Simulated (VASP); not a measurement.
# W2CN4 (C2/m) in VASP: single point with PBE

Aim: the single point of W2CN4 with PBE.

All numbers are computed with VASP 6.6.1; they aren't measurements. Logs are shortened: lines on timing, memory, paths and dates and some standing lists are left out, and cuts for length are marked.

## 1. The cell of the first run

Symmetry: C2/m, No. 12, monoclinic system. The conventional cell has a = 9.643 Å, b = 3.089 Å, c = 5.568 Å, α = 90.00°, β = 111.25°, γ = 90.00°. W (site symmetry m) has 6 N at 1.99 to 2.17 Å and 1 C at 2.07 Å within 2.6 Å. C (site symmetry 2/m) has 4 N at 2.06 Å and 2 W at 2.07 Å within 2.7 Å. Within 2.9 Å of N (site symmetry m) lie 2 C at 2.06 Å and 3 W at 2.11 to 2.17 Å and 6 N at 2.66 to 2.81 Å. Within 2.6 Å of N (site symmetry m) lie 3 W at 1.99 to 2.02 Å and 2 N at 2.54 Å.

The cell was generated, and may not be a known phase.

## 2. Single point, PBE

The input, INCAR:

```
SYSTEM = W2CN4
PREC = Accurate
ENCUT = 600
EDIFF = 1E-6
ISMEAR = 0
SIGMA = 0.15
LREAL = .FALSE.
LASPH = .TRUE.
NELM = 120
ALGO = Normal
ISIF = 2
LWAVE = .FALSE.
LCHARG = .FALSE.
GGA = PE
NBANDS = 35
GGA_COMPAT = .FALSE.
```

The input, KPOINTS:

```
Automatic mesh
0
G
  4 4 3
  0 0 0
```

The input, POSCAR:

```
W2CN4
1.0
    4.8080329912     -1.5443078247      0.3606640795
    4.8080329912      1.5443078247      0.3606640795
   -2.4005706146      0.0000000000      5.0242238146
W C N
2 1 4
Direct
    0.2212308945      0.2212308945      0.2446134691
    0.7787691055      0.7787691055      0.7553865309
    0.0000000000      0.0000000000      0.0000000000
    0.3687437244      0.3687437244      0.0427810985
    0.6312562756      0.6312562756      0.9572189015
    0.1618950089      0.1618950089      0.5569716331
    0.8381049911      0.8381049911      0.4430283669
```

Potentials or basis: VASP PAW PBE potentials, release 64 (W_sv, C, N).

Launch:

```bash
$ cat potpaw_PBE.64/W_sv/POTCAR potpaw_PBE.64/C/POTCAR potpaw_PBE.64/N/POTCAR > POTCAR
$ mpirun -np 1 vasp_std > vasp.out
```

OUTCAR:

```text
SYSTEM = W2CN4
   PREC = Accurate
   ENCUT = 600
   EDIFF = 1E-6
   ISMEAR = 0
   LREAL = .FALSE.
   LASPH = .TRUE.
   NELM = 120
   ISIF = 2
   GGA = PE

 ion  position               nearest neighbor table
   1  0.221  0.221  0.245-   7 1.99   7 1.99   6 2.02   3 2.07   4 2.11   5 2.17   5 2.17   2 3.10
                             2 3.10   2 3.35   2 3.35
   2  0.779  0.779  0.755-   6 1.99   6 1.99   7 2.02   3 2.07   5 2.11   4 2.17   4 2.17   1 3.10
                             1 3.10   1 3.35   1 3.35
   3  0.000  0.000  0.000-   1 2.07   2 2.07
   4  0.369  0.369  0.043-   1 2.11   2 2.17   2 2.17
   5  0.631  0.631  0.957-   2 2.11   1 2.17   1 2.17
   6  0.162  0.162  0.557-   2 1.99   2 1.99   1 2.02
   7  0.838  0.838  0.443-   1 1.99   1 1.99   2 2.02

  LATTYP: Found a base centered monoclinic cell.
 ALAT       =     9.6430824580
 B/A-ratio  =     0.3202933982
 C/A-ratio  =     0.5774361099
 COS(beta)  =    -0.3624145317

  Lattice vectors:

 A1 = (   4.8080329912,  -1.5443078247,   0.3606640795)
 A2 = (   4.8080329912,   1.5443078247,   0.3606640795)
 A3 = (  -2.4005706146,   0.0000000000,   5.0242238146)

Analysis of symmetry for initial positions (statically):
=====================================================================
 Subroutine PRICEL returns:
 Original cell was already a primitive cell.

 Routine SETGRP: Setting up the symmetry group for a
 base centered monoclinic supercell.

 Subroutine GETGRP returns: Found  4 space group operations
 (whereof  4 operations were pure point group operations)
 out of a pool of  4 trial point group operations.

The static configuration has the point symmetry C_2h.

Analysis of symmetry for dynamics (positions and initial velocities):
=====================================================================
 Subroutine PRICEL returns:
 Original cell was already a primitive cell.

 Routine SETGRP: Setting up the symmetry group for a
 base centered monoclinic supercell.

 Subroutine GETGRP returns: Found  4 space group operations
 (whereof  4 operations were pure point group operations)
 out of a pool of  4 trial point group operations.

The dynamic configuration has the point symmetry C_2h.

 Subroutine INISYM returns: Found  4 space group operations
 (whereof  4 operations are pure point group operations),
 and found     1 'primitive' translations

----------------------------------------------------------------------------------------

                                     Primitive cell

  volume of cell :      77.2847

  direct lattice vectors                    reciprocal lattice vectors
     4.808032991 -1.544307825  0.360664080     0.100394389 -0.323769647  0.047968368
     4.808032991  1.544307825  0.360664080     0.100394389  0.323769647  0.047968368
    -2.400570615  0.000000000  5.024223815    -0.014413629  0.000000000  0.192148897

  length of vectors
     5.062820013  5.062820013  5.568264022     0.342354761  0.342354761  0.192688742

  position of ions in fractional coordinates (direct lattice)
     0.221230895  0.221230895  0.244613469
     0.778769105  0.778769105  0.755386531
     0.000000000  0.000000000  0.000000000
     0.368743724  0.368743724  0.042781099
     0.631256276  0.631256276  0.957218901
     0.161895009  0.161895009  0.556971633
     0.838104991  0.838104991  0.443028367

  ion indices of the primitive-cell ions
   primitive index   ion index
                 1           1
                 2           2
                 3           3
                 4           4
                 5           5
                 6           6
                 7           7

----------------------------------------------------------------------------------------

 KPOINTS: Automatic mesh

Automatic generation of k-mesh.
 Grid dimensions read from file:
 generate k-points for:    4    4    3

 Generating k-lattice:

  Cartesian coordinates                     Fractional coordinates (reciprocal lattice)
     0.025098597 -0.080942412  0.011992092     0.250000000  0.000000000  0.000000000
     0.025098597  0.080942412  0.011992092     0.000000000  0.250000000  0.000000000
    -0.004804543  0.000000000  0.064049632    -0.000000000 -0.000000000  0.333333333

  Length of vectors
     0.085588690  0.085588690  0.064229581

  Shift w.r.t. Gamma in fractional coordinates (k-lattice)
     0.000000000  0.000000000  0.000000000

 Subroutine IBZKPT returns following result:
 ===========================================

 Found     17 irreducible k-points:

 Following reciprocal coordinates:
            Coordinates               Weight
  0.000000  0.000000  0.000000      1.000000
  0.250000 -0.000000  0.000000      4.000000
  0.500000 -0.000000  0.000000      2.000000
  0.250000  0.250000  0.000000      2.000000
  0.500000  0.250000  0.000000      4.000000
 -0.250000  0.250000  0.000000      2.000000
[... 9 lines left out ...]
 -0.250000  0.500000  0.333333      4.000000
 -0.250000 -0.250000  0.333333      2.000000
   k-points           NKPTS =     17   k-points in BZ     NKDIM =     17   number of bands    NBANDS=     35
   number of dos      NEDOS =    301   number of ions     NIONS =      7
   total plane-waves  NPLWV =  76800
   dimension x,y,z NGX =    40 NGY =   40 NGZ =   48
   dimension x,y,z NGXF=    80 NGYF=   80 NGZF=   96
   ions per type =               2   1   4
   NGX,Y,Z   is equivalent  to a cutoff of  13.13, 13.13, 14.33 a.u.
   NGXF,Y,Z  is equivalent  to a cutoff of  26.27, 26.27, 28.66 a.u.
 SYSTEM =  W2CN4
   PREC   = accura    normal or accurate (medium, high low for compatibility)
   ISTART =      0    job   : 0-new  1-cont  2-samecut
   ICHARG =      2    charge: 1-file 2-atom 10-const
   ISPIN  =      1    spin polarized calculation?
   LNONCOLLINEAR =      F non collinear calculations
   LSORBIT =      F    spin-orbit coupling
   LASPH  =      T    aspherical Exc in radial PAW
   ENCUT  =  600.0 eV  44.10 Ry    6.64 a.u.  10.11 10.11 11.12*2*pi/ulx,y,z
   NELM   =    120;   NELMIN=  2; NELMDL= -5     # of ELM steps
   EDIFF  = 0.1E-05   stopping-criterion for ELM
   LREAL  =      F    real-space projection
   EDIFFG = 0.1E-04   stopping-criterion for IOM
   NSW    =      0    number of steps for IOM
   IBRION =     -1    ionic relax: 0-MD 1-quasi-New 2-CG
   NFREE  =      0    steps in history (QN), initial steepest desc. (CG)
   ISIF   =      2    stress and relaxation
   ISYM   =      2    0-nonsym 1-usesym 2-fastsym
   POTIM  = 0.5000    time-step for ionic-motion
   TEBEG  =    0.0;   TEEND  =   0.0 temperature during run
   PSTRESS=    0.0 pullay stress
   NELECT =      52.0000    total number of electrons
   NUPDOWN=      -1.0000    fix difference up-down
   EMIN   =  10.00;   EMAX   =-10.00  energy-range for DOS
   EFERMI =   0.00;   METHOD = LEGACY
   ISMEAR =     0;   SIGMA  =   0.15  broadening in eV -4-tet -1-fermi 0-gaus
   EFERMI_NEDOS =   21; number of points for ismear=-14 and -15
   IALGO  =     38    algorithm
   IMIX   =      4    mixing-type and parameters
     AMIX     =   0.40;   BMIX     =  1.00
     AMIX_MAG =   1.60;   BMIX_MAG =  1.00
  volume/ion in A,a.u.               =      11.04        74.51
  Fermi-wavevector in a.u.,A,eV,Ry     =   1.434536  2.710880 27.999344  2.057894
  Thomas-Fermi vector in A             =   2.553934
   LORBIT       =      0    0 simple, 1 ext, 2 COOP (PROOUT), +10 PAW based schemes
   GGA     = PE    functional components
   LHFCALC =     F    Hartree Fock is set to
   AEXX    =    0.0000 exact exchange contribution
   IVDW    =     0    specifies the selected vdW correction
   LEPSILON=     F    determine dielectric tensor
   LRPA    =     F    only Hartree local field effects (RPA)
 non-spin polarized calculation
 Gauss-broadening in eV      SIGMA  =   0.15
  energy-cutoff  :      600.00
  volume of cell :       77.28
 maximum number of plane-waves:      2592
   NGX = 21   NGY = 21   NGZ = 23

 number of electron      52.0000001 magnetization

 Free energy of the ion-electron system (eV)
  ---------------------------------------------------
  ext. energy  EPLUGINS =         0.00000000
  ---------------------------------------------------
  free energy    TOTEN  =       -63.72026429 eV

  energy without entropy =      -63.71095785  energy(sigma->0) =      -63.71561107

 E-fermi :   6.4443     XC(G=0): -11.7492

 val. band max:        6.3217737166   @ k =   0.0000   0.0000   0.3333
 cond. band min:       6.4577620604   @ k =   0.2500   0.2500   0.3333
 fundamental gap:      0.1359883439
 Fermi energy:         6.4442750528

 k-point     1 :       0.0000    0.0000    0.0000
  band No.  band energies     occupation
      1     -68.6726      2.00000
      2     -68.6548      2.00000
      3     -33.1504      2.00000
      4     -32.8436      2.00000
      5     -32.8165      2.00000
      6     -32.7655      2.00000
[... 27 lines left out ...]
     34      12.0250      0.00000
     35      12.7148      0.00000

 k-point     2 :       0.2500   -0.0000    0.0000
  band No.  band energies     occupation
      1     -68.6632      2.00000
      2     -68.6507      2.00000
      3     -33.0897      2.00000
      4     -33.0144      2.00000
      5     -32.9406      2.00000
      6     -32.8130      2.00000
[... 27 lines left out ...]
     34      11.5166      0.00000
     35      12.4758      0.00000

 k-point     3 :       0.5000   -0.0000    0.0000
  band No.  band energies     occupation
      1     -68.6502      2.00000
      2     -68.6502      2.00000
      3     -33.1671      2.00000
      4     -33.1662      2.00000
      5     -32.9070      2.00000
      6     -32.9067      2.00000
[... 27 lines left out ...]
     34      12.3047      0.00000
     35      12.8406      0.00000
[... 457 lines left out ...]
 k-point    16 :      -0.2500    0.5000    0.3333
  band No.  band energies     occupation
      1     -68.6611      2.00000
      2     -68.6527      2.00000
      3     -33.0874      2.00000
      4     -33.0237      2.00000
      5     -32.9164      2.00000
      6     -32.8284      2.00000
[... 27 lines left out ...]
     34      12.2650      0.00000
     35      12.7504      0.00000

 k-point    17 :      -0.2500   -0.2500    0.3333
  band No.  band energies     occupation
      1     -68.6696      2.00000
      2     -68.6578      2.00000
      3     -33.0865      2.00000
      4     -32.8560      2.00000
      5     -32.8302      2.00000
      6     -32.7906      2.00000
[... 27 lines left out ...]
     34      11.9947      0.00000
     35      12.4805      0.00000

------------------------ aborting loop because EDIFF is reached ----------------------------------------

  FORCE on cell =-STRESS in cart. coord.  units (eV):
  Direction    XX          YY          ZZ          XY          YZ          ZX
  --------------------------------------------------------------------------------------
  -------------------------------------------------------------------------------------
  Total        0.2376635      0.4897729      0.4677430      0.0000000      0.0000000     -0.0915812
  in kB        4.9269677     10.1534091      9.6967123      0.0000000      0.0000000     -1.8985567
  external PRESSURE =       8.2590297 kB  Pullay stress =       0.0000000 kB

 VOLUME and BASIS-vectors are now :
 -----------------------------------------------------------------------------
  energy-cutoff  :      600.00
  volume of cell :       77.28
      direct lattice vectors                 reciprocal lattice vectors
     4.808032991 -1.544307825  0.360664080     0.100394389 -0.323769647  0.047968368
     4.808032991  1.544307825  0.360664080     0.100394389  0.323769647  0.047968368
    -2.400570615  0.000000000  5.024223815    -0.014413629  0.000000000  0.192148897

 POSITION                                       TOTAL-FORCE (eV/Angst)
 -----------------------------------------------------------------------------------
      1.54016      0.00000      1.38857        -0.047671      0.000000     -0.114721
      5.67534      0.00000      4.35698         0.047671      0.000000      0.114721
      0.00000      0.00000      0.00000         0.000000      0.000000     -0.000000
      3.44316      0.00000      0.48093         0.043852      0.000000      0.011406
      3.77233      0.00000      5.26462        -0.043852      0.000000     -0.011406
      0.21974      0.00000      2.91513        -0.101218      0.000000     -0.029660
      6.99575      0.00000      2.83042         0.101218      0.000000      0.029660
 -----------------------------------------------------------------------------------
    total drift:                                0.000000      0.000000      0.000000

  FREE ENERGIE OF THE ION-ELECTRON SYSTEM (eV)
  ---------------------------------------------------
  free  energy   TOTEN  =       -63.7202642926 eV

  energy  without entropy=      -63.7109578493  energy(sigma->0) =      -63.71561107
```

Wall time 49 s (1 thread of Intel Xeon 8481C, shared host); peak memory 0.29 GiB.

What came out:

```
Free energy            : -63.7203 eV
Pressure               : 0.8 GPa
Largest force          : 0.124 eV/Å
Band gap on the k mesh : zero (bands 26 and 27 overlap by 0.19 eV)
```

Forces on the atoms (eV/Å):
```
W   -0.048  0.000 -0.115
W    0.048  0.000  0.115
C    0.000  0.000  0.000
N    0.044  0.000  0.011
N   -0.044  0.000 -0.011
N   -0.101  0.000 -0.030
N    0.101  0.000  0.030
```

Caveat: the k points lie up to 0.54 Å⁻¹ apart; spin-orbit coupling is left out, which moves the levels of the heavy elements.

The gap in the log of VASP goes by the Fermi energy; the results here count the filled bands.